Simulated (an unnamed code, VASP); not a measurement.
## Two plane-wave programs on Cu

Contents of INCAR:

```
ALGO     = Normal         # electronic algorithm
EDIFF    = 1E-6           # SCF threshold, eV
ENCUT    = 820            # plane-wave cutoff, eV
GGA_COMPAT= F            
ISIF     = 2              # what is computed and relaxed
ISMEAR   = -1             # smearing method
LASPH    = T              # aspherical terms in the spheres
LCHARG   = F              # write CHGCAR
LREAL    = F              # projectors in reciprocal space
LWAVE    = F              # write WAVECAR
NBANDS   = 46             # bands
NELM     = 120            # most SCF steps
PREC     = Accurate       # precision mode
SIGMA    = 0.05           # smearing width, eV
```

The input KPOINTS:

```
k-points
0
Gamma
  12 12 4
```

File POSCAR:

```
Cu
1.0
    2.5803994521      0.0000000000      0.0000000000
   -1.2901997261      2.2346914775      0.0000000000
    0.0000000000      0.0000000000      8.4238525920
Cu
4
Direct
    0.6666666667      0.3333333333      0.7500000000
    0.0000000000      0.0000000000      0.5000000000
    0.3333333333      0.6666666667      0.2500000000
    0.0000000000      0.0000000000      0.0000000000
```

Contents of input.yaml:

```yaml
crystal:
  lattice:
    - [2.5803994521, 0.0, 0.0]
    - [-1.2901997261, 2.2346914775, 0.0]
    - [0.0, 0.0, 8.423852592]
  atoms:
    - { symbol: Cu, position: [0.6666666667, 0.3333333333, 0.75] }
    - { symbol: Cu, position: [0.0, 0.0, 0.5] }
    - { symbol: Cu, position: [0.3333333333, 0.6666666667, 0.25] }
    - { symbol: Cu, position: [0.0, 0.0, 0.0] }
hamiltonian:
  xc: lda
  pseudopotentials: { kind: paw }
kpoints:
  mp_grid: { grid: [12, 12, 4] }
scf:
  occupations: { method: fermi_dirac, width: 0.05 }
output:
  forces: true
  stress: true
  eigenvalues: true
```

Alike in both runs: task single point; functional LDA; k mesh 12 × 12 × 4; occupations fermi-dirac, width 0.05 eV; no spin polarisation.

|  | VASP | unnamed code |
| --- | --- | --- |
| version | VASP 6.6.1 | unnamed code |
| potentials or method | VASP PAW LDA potentials, release 64 (Cu_sv_GW) | unnamed-code PAW |
| plane-wave cutoff (eV) | 820 | 420 |
| valence electrons in the cell | 76 | 76 |

VASP gave:

* gap on the k mesh at the Fermi level (eV): none
* pressure (GPa): -16.5
* traceless stress, the component that is largest in VASP (GPa): -0.41

Problem. What did the unnamed code give for the same quantities?

Solution. gap on the k mesh at the Fermi level (eV): none; pressure (GPa): -15.5; traceless stress, the component that is largest in VASP (GPa): -0.39.

LDA's correlation is that of Perdew and Zunger in VASP and of Perdew and Wang (1992) in the unnamed code. A gap of «none» marks a metal or a gap that the smearing closes.

How long it took:

- unnamed code: 2.7 s of wall time on 2 threads of an Arm Neoverse V2, started by `dft run input.yaml --threads 2 --pin off --max-ram 5632MiB --backend cpu --events-out ev --progress --plain --runs-dir out`.

Each run was timed once on a shared host, so it is rough. A run may also have computed things that aren't shown. The unnamed code was a development build. These times show the scale of the cost.
